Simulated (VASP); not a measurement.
# CdH2 (R-3m) in VASP: further runs

Runs on CdH2. Level: PBE. Tasks: single point, relaxation of cell and atoms.

All numbers are computed with VASP 6.6.1; they aren't measurements. Logs are shortened: lines on timing, memory, paths and dates and some standing lists are left out, and cuts for length are marked.

### 1 The cell of the first run

It takes space group R-3m (No. 166, trigonal). Conventional cell: a = 4.980 Å, b = 4.980 Å, c = 6.330 Å, α = 90.00°, β = 90.00°, γ = 120.00°. Cd (site symmetry -3m) has 2 H at 1.71 Å within 2.3 Å. H (site symmetry 3m) has 1 Cd at 1.71 Å within 2.3 Å.

### 2 Single point, PBE

The input, INCAR:

```
SYSTEM = CdH2
PREC     = Accurate       ! precision mode
ENCUT    = 520            ! plane-wave cutoff, eV
EDIFF    = 1E-6           ! SCF threshold, eV
ISMEAR   = 0              ! smearing method
SIGMA    = 0.1            ! smearing width, eV
LREAL    = .FALSE.        ! projectors in reciprocal space
LASPH    = .TRUE.         ! aspherical terms in the spheres
NELM     = 100            ! most SCF steps
ALGO     = Normal         ! electronic algorithm
ISIF     = 2              ! what is computed and relaxed
LWAVE    = .FALSE.        ! write WAVECAR
LCHARG   = .TRUE.         ! write CHGCAR
GGA      = PE             ! functional
LELF     = .TRUE.         ! ELF
LVHAR    = .TRUE.       
NBANDS   = 14             ! bands
```

The input, KPOINTS:

```
Automatic mesh
0
G
  6 6 6
  0 0 0
```

The input, POSCAR:

```
CdH2
1.0
    2.4899340305      1.4375640828      2.1099996873
   -2.4899340305      1.4375640828      2.1099996873
    0.0000000000     -2.8751281656      2.1099996873
Cd H
1 2
Direct
    0.0000000000      0.0000000000      0.0000000000
    0.2706455341      0.2706455341      0.2706455341
    0.7293544659      0.7293544659      0.7293544659
```

Potentials or basis: VASP PAW PBE potentials, release 64 (Cd, H).

The run is started by

```bash
> cat potpaw_PBE.64/Cd/POTCAR potpaw_PBE.64/H/POTCAR > POTCAR
> mpirun -np 1 vasp_std > vasp.out
```

OUTCAR:

```text
SYSTEM = CdH2
   PREC = Accurate
   ENCUT = 520
   EDIFF = 1E-6
   ISMEAR = 0
   LREAL = .FALSE.
   LASPH = .TRUE.
   NELM = 100
   ISIF = 2
   GGA = PE

 ion  position               nearest neighbor table
   1  0.000  0.000  0.000-   2 1.71   3 1.71
   2  0.271  0.271  0.271-   1 1.71
   3  0.729  0.729  0.729-   1 1.71

  LATTYP: Found a trigonal (rhomboedric) cell.
 ALAT       =     3.5662950872
 COS(alpha) =     0.0250751805

  Lattice vectors:

 A1 = (   2.4899340305,   1.4375640828,   2.1099996873)
 A2 = (  -2.4899340305,   1.4375640828,   2.1099996873)
 A3 = (   0.0000000000,  -2.8751281656,   2.1099996873)

Analysis of symmetry for initial positions (statically):
=====================================================================
 Subroutine PRICEL returns:
 Original cell was already a primitive cell.

 Routine SETGRP: Setting up the symmetry group for a
 trigonal (rhombohedral) supercell.

 Subroutine GETGRP returns: Found 12 space group operations
 (whereof 12 operations were pure point group operations)
 out of a pool of 12 trial point group operations.

The static configuration has the point symmetry D_3d.

Analysis of symmetry for dynamics (positions and initial velocities):
=====================================================================
 Subroutine PRICEL returns:
 Original cell was already a primitive cell.

 Routine SETGRP: Setting up the symmetry group for a
 trigonal (rhombohedral) supercell.

 Subroutine GETGRP returns: Found 12 space group operations
 (whereof 12 operations were pure point group operations)
 out of a pool of 12 trial point group operations.

The dynamic configuration has the point symmetry D_3d.

 Subroutine INISYM returns: Found 12 space group operations
 (whereof 12 operations are pure point group operations),
 and found     1 'primitive' translations

----------------------------------------------------------------------------------------

                                     Primitive cell

  volume of cell :      45.3157

  direct lattice vectors                    reciprocal lattice vectors
     2.489934031  1.437564083  2.109999687     0.200808533  0.115936861  0.157977907
    -2.489934031  1.437564083  2.109999687    -0.200808533  0.115936861  0.157977907
     0.000000000 -2.875128166  2.109999687     0.000000000 -0.231873721  0.157977907

  length of vectors
     3.566295087  3.566295087  3.566295087     0.280575198  0.280575198  0.280575198

  position of ions in fractional coordinates (direct lattice)
     0.000000000  0.000000000  0.000000000
     0.270645534  0.270645534  0.270645534
     0.729354466  0.729354466  0.729354466

  ion indices of the primitive-cell ions
   primitive index   ion index
                 1           1
                 2           2
                 3           3

----------------------------------------------------------------------------------------

 KPOINTS: Automatic mesh

Automatic generation of k-mesh.
 Grid dimensions read from file:
 generate k-points for:    6    6    6

 Generating k-lattice:

  Cartesian coordinates                     Fractional coordinates (reciprocal lattice)
     0.033468089  0.019322810  0.026329651     0.166666667 -0.000000000  0.000000000
    -0.033468089  0.019322810  0.026329651    -0.000000000  0.166666667  0.000000000
     0.000000000 -0.038645620  0.026329651     0.000000000  0.000000000  0.166666667

  Length of vectors
     0.046762533  0.046762533  0.046762533

  Shift w.r.t. Gamma in fractional coordinates (k-lattice)
     0.000000000  0.000000000  0.000000000

 Subroutine IBZKPT returns following result:
 ===========================================

 Found     32 irreducible k-points:

 Following reciprocal coordinates:
            Coordinates               Weight
  0.000000  0.000000  0.000000      1.000000
  0.166667  0.000000  0.000000      6.000000
  0.333333  0.000000  0.000000      6.000000
  0.500000 -0.000000  0.000000      3.000000
  0.166667  0.166667  0.000000      6.000000
  0.333333  0.166667  0.000000     12.000000
[... 16 lines left out ...]
  0.500000  0.500000  0.166667      6.000000
 -0.333333  0.500000  0.166667     12.000000
 [... further k-points ...]
   k-points           NKPTS =     32   k-points in BZ     NKDIM =     32   number of bands    NBANDS=     14
   number of dos      NEDOS =    301   number of ions     NIONS =      3
   total plane-waves  NPLWV =  21952
   dimension x,y,z NGX =    28 NGY =   28 NGZ =   28
   dimension x,y,z NGXF=    56 NGYF=   56 NGZF=   56
   ions per type =               1   2
   NGX,Y,Z   is equivalent  to a cutoff of  13.05, 13.05, 13.05 a.u.
   NGXF,Y,Z  is equivalent  to a cutoff of  26.10, 26.10, 26.10 a.u.
 SYSTEM =  CdH2
   PREC   = accura    normal or accurate (medium, high low for compatibility)
   ISTART =      0    job   : 0-new  1-cont  2-samecut
   ICHARG =      2    charge: 1-file 2-atom 10-const
   ISPIN  =      1    spin polarized calculation?
   LNONCOLLINEAR =      F non collinear calculations
   LSORBIT =      F    spin-orbit coupling
   LASPH  =      T    aspherical Exc in radial PAW
   ENCUT  =  520.0 eV  38.22 Ry    6.18 a.u.   6.63  6.63  6.63*2*pi/ulx,y,z
   NELM   =    100;   NELMIN=  2; NELMDL= -5     # of ELM steps
   EDIFF  = 0.1E-05   stopping-criterion for ELM
   LREAL  =      F    real-space projection
   EDIFFG = 0.1E-04   stopping-criterion for IOM
   NSW    =      0    number of steps for IOM
   IBRION =     -1    ionic relax: 0-MD 1-quasi-New 2-CG
   NFREE  =      0    steps in history (QN), initial steepest desc. (CG)
   ISIF   =      2    stress and relaxation
   ISYM   =      2    0-nonsym 1-usesym 2-fastsym
   POTIM  = 0.5000    time-step for ionic-motion
   TEBEG  =    0.0;   TEEND  =   0.0 temperature during run
   PSTRESS=    0.0 pullay stress
   NELECT =      14.0000    total number of electrons
   NUPDOWN=      -1.0000    fix difference up-down
   EMIN   =  10.00;   EMAX   =-10.00  energy-range for DOS
   EFERMI =   0.00;   METHOD = LEGACY
   ISMEAR =     0;   SIGMA  =   0.10  broadening in eV -4-tet -1-fermi 0-gaus
   EFERMI_NEDOS =   21; number of points for ismear=-14 and -15
   IALGO  =     38    algorithm
   IMIX   =      4    mixing-type and parameters
     AMIX     =   0.40;   BMIX     =  1.00
     AMIX_MAG =   1.60;   BMIX_MAG =  1.00
  volume/ion in A,a.u.               =      15.11       101.94
  Fermi-wavevector in a.u.,A,eV,Ry     =   1.106712  2.091382 16.664571  1.224811
  Thomas-Fermi vector in A             =   2.243217
   LORBIT       =      0    0 simple, 1 ext, 2 COOP (PROOUT), +10 PAW based schemes
   GGA     = PE    functional components
   LHFCALC =     F    Hartree Fock is set to
   AEXX    =    0.0000 exact exchange contribution
   IVDW    =     0    specifies the selected vdW correction
   LEPSILON=     F    determine dielectric tensor
   LRPA    =     F    only Hartree local field effects (RPA)
 non-spin polarized calculation
 Gauss-broadening in eV      SIGMA  =   0.10
  energy-cutoff  :      520.00
  volume of cell :       45.32
 maximum number of plane-waves:      1241
 NGX is ok and might be reduce to    28

 number of electron      13.9999993 magnetization

 Free energy of the ion-electron system (eV)
  ---------------------------------------------------
  ext. energy  EPLUGINS =         0.00000000
  ---------------------------------------------------
  free energy    TOTEN  =        -6.43122220 eV

  energy without entropy =       -6.43122220  energy(sigma->0) =       -6.43122220

 E-fermi :  -0.7209     XC(G=0):  -8.3691

 val. band max:       -1.1915780815   @ k =   0.5000   0.5000   0.5000
 cond. band min:       0.8690763685   @ k =   0.5000   0.5000   0.0000
 fundamental gap:      2.0606544500
 Fermi energy:        -0.7208721038

 k-point     1 :       0.0000    0.0000    0.0000
  band No.  band energies     occupation
      1      -9.5281      2.00000
      2      -8.9875      2.00000
      3      -8.9875      2.00000
      4      -8.5901      2.00000
      5      -8.5901      2.00000
      6      -7.0834      2.00000
      7      -1.7157      2.00000
      8       6.5597      0.00000
      9       6.6397      0.00000
     10       6.6397      0.00000
     11       8.5575      0.00000
     12       8.5575      0.00000
     13      10.9867      0.00000
     14      15.7284      0.00000

 k-point     2 :       0.1667    0.0000    0.0000
  band No.  band energies     occupation
      1      -9.5082      2.00000
      2      -8.9800      2.00000
      3      -8.9170      2.00000
      4      -8.6176      2.00000
      5      -8.5989      2.00000
      6      -6.8458      2.00000
      7      -1.9529      2.00000
      8       4.5533      0.00000
      9       6.9552      0.00000
     10       6.9866      0.00000
     11       8.8086      0.00000
     12       9.8243      0.00000
     13      11.7614      0.00000
     14      14.9067      0.00000

 k-point     3 :       0.3333    0.0000    0.0000
  band No.  band energies     occupation
      1      -9.5024      2.00000
      2      -8.9648      2.00000
      3      -8.7734      2.00000
      4      -8.6719      2.00000
      5      -8.6108      2.00000
      6      -6.0465      2.00000
      7      -3.0050      2.00000
      8       3.8223      0.00000
      9       6.2478      0.00000
     10       7.8815      0.00000
     11       9.4318      0.00000
     12       9.5755      0.00000
     13      12.7418      0.00000
     14      12.7493      0.00000
[... 324 lines left out ...]
 k-point    23 :       0.5000    0.5000    0.1667
  band No.  band energies     occupation
      1      -9.6619      2.00000
      2      -8.8138      2.00000
      3      -8.7390      2.00000
      4      -8.7292      2.00000
      5      -8.4570      2.00000
      6      -3.5103      2.00000
      7      -2.5904      2.00000
      8       1.2168      0.00000
      9       1.7316      0.00000
     10       6.4237      0.00000
     11       7.9286      0.00000
     12       9.8584      0.00000
     13      10.4793      0.00000
     14      14.7753      0.00000

 k-point    24 :      -0.3333    0.5000    0.1667
  band No.  band energies     occupation
      1      -9.6230      2.00000
      2      -8.7998      2.00000
      3      -8.7651      2.00000
      4      -8.7127      2.00000
      5      -8.5315      2.00000
      6      -3.6870      2.00000
      7      -3.2957      2.00000
      8       1.9583      0.00000
      9       2.7706      0.00000
     10       6.1421      0.00000
     11       7.0397      0.00000
     12      11.2147      0.00000
     13      11.7217      0.00000
     14      14.5301      0.00000

 [... further k-points ...]

------------------------ aborting loop because EDIFF is reached ----------------------------------------

  FORCE on cell =-STRESS in cart. coord.  units (eV):
  Direction    XX          YY          ZZ          XY          YZ          ZX
  --------------------------------------------------------------------------------------
  -------------------------------------------------------------------------------------
  Total       -0.0125688     -0.0125688      0.1977095      0.0000000      0.0000000      0.0000000
  in kB       -0.4443799     -0.4443799      6.9901958      0.0000000      0.0000000      0.0000000
  external PRESSURE =       2.0338120 kB  Pullay stress =       0.0000000 kB

 VOLUME and BASIS-vectors are now :
 -----------------------------------------------------------------------------
  energy-cutoff  :      520.00
  volume of cell :       45.32
      direct lattice vectors                 reciprocal lattice vectors
     2.489934031  1.437564083  2.109999687     0.200808533  0.115936861  0.157977907
    -2.489934031  1.437564083  2.109999687    -0.200808533  0.115936861  0.157977907
     0.000000000 -2.875128166  2.109999687     0.000000000 -0.231873721  0.157977907

 POSITION                                       TOTAL-FORCE (eV/Angst)
 -----------------------------------------------------------------------------------
      0.00000      0.00000      0.00000        -0.000000     -0.000000      0.000000
      0.00000      0.00000      1.71319         0.000000      0.000000      0.061159
      0.00000      0.00000      4.61681         0.000000     -0.000000     -0.061159
 -----------------------------------------------------------------------------------
    total drift:                                0.000000     -0.000000     -0.000000

  FREE ENERGIE OF THE ION-ELECTRON SYSTEM (eV)
  ---------------------------------------------------
  free  energy   TOTEN  =        -6.4312222031 eV

  energy  without entropy=       -6.4312222031  energy(sigma->0) =       -6.43122220
```

Wall time 16 s (1 thread of Oxide Virtual Turin-like, shared host); peak memory 0.13 GiB.

What came out:

| Quantity | Value |
| --- | --- |
| Free energy | -6.4312 eV |
| Pressure | 0.2 GPa |
| Largest force | 0.061 eV/Å |
| Band gap on the k mesh | 2.06 eV (least direct gap 3.76 eV) |

Forces on the atoms (eV/Å):
```
Cd   0.000  0.000  0.000
H    0.000  0.000  0.061
H    0.000  0.000 -0.061
```

Stress tensor (GPa, compression positive):
```
-0.04  0.00  0.00
 0.00 -0.04  0.00
 0.00  0.00  0.70
```

Levels at points of the mesh, in eV from the valence-band top:
```csv
k point,band 3,band 4,band 5,band 6,band 7,band 8,band 9,band 10,band 11,band 12
"(0.00, 0.00, 0.00)",-7.80,-7.40,-7.40,-5.89,-0.52,7.75,7.83,7.83,9.75,9.75
"(0.50, 0.00, 0.00)",-7.51,-7.51,-7.42,-3.68,-3.22,5.49,6.43,9.75,10.94,11.84
"(0.50, 0.50, 0.00)",-7.59,-7.50,-7.27,-2.50,-1.70,2.06,2.74,9.13,11.77,12.14
"(0.50, 0.50, 0.50)",-7.66,-7.26,-7.26,-1.73,0.00,3.83,4.01,4.01,6.16,7.70
```

A k mesh can miss the band edges.

[end of part 1 of 2]
